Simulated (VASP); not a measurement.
A run of VASP 6.6.1:

The input INCAR:

```
ALGO     = Normal         # electronic algorithm
EDIFF    = 1E-6           # SCF threshold, eV
EDIFFG   = -0.01          # ionic threshold
ENCUT    = 600            # plane-wave cutoff, eV
GGA      = PS             # functional
IBRION   = 2              # ionic algorithm
ISIF     = 3              # what is computed and relaxed
ISMEAR   = -1             # smearing method
LASPH    = T              # aspherical terms in the spheres
LCHARG   = F              # write CHGCAR
LREAL    = F              # projectors in reciprocal space
LWAVE    = F              # write WAVECAR
NELM     = 60             # most SCF steps
NSW      = 100            # ionic steps
PREC     = Accurate       # precision mode
SIGMA    = 0.03           # smearing width, eV
```

File KPOINTS:

```
k-points
0
Gamma
  6 6 2
```

The input POSCAR:

```
K2RbF3
1.0
    4.2080208100      0.0000000000      0.0000000000
   -2.1040104000      3.6442529200      0.0000000000
    0.0000000000      0.0000000000     10.4417515200
K Rb F
2 1 3
Direct
    0.3333333300      0.6666666700      0.8271350000
    0.6666666700      0.3333333300      0.1728650000
    0.0000000000      0.0000000000      0.5000000000
    0.3333333300      0.6666666700      0.3480920000
    0.6666666700      0.3333333300      0.6519080000
    0.0000000000      0.0000000000      0.0000000000
```

Potentials or basis: VASP PAW PBE potentials, release 64 (K_sv, Rb_sv, F).

Run with:

```bash
$ cat potpaw_PBE.64/K_sv/POTCAR potpaw_PBE.64/Rb_sv/POTCAR potpaw_PBE.64/F/POTCAR > POTCAR
$ mpirun -np 1 vasp_std > vasp.out
```

Hardware: 1 thread of Intel(R) Xeon(R) Processor (Emerald Rapids), with other jobs on the host.

Problem. How long does it take, and how much memory?

Solution. Run time: 17 min on 1 thread of Intel(R) Xeon(R) Processor (Emerald Rapids), on a shared host, peak memory 0.38 GiB. Counts: scf iterations 130, k points 14, ion steps 14.
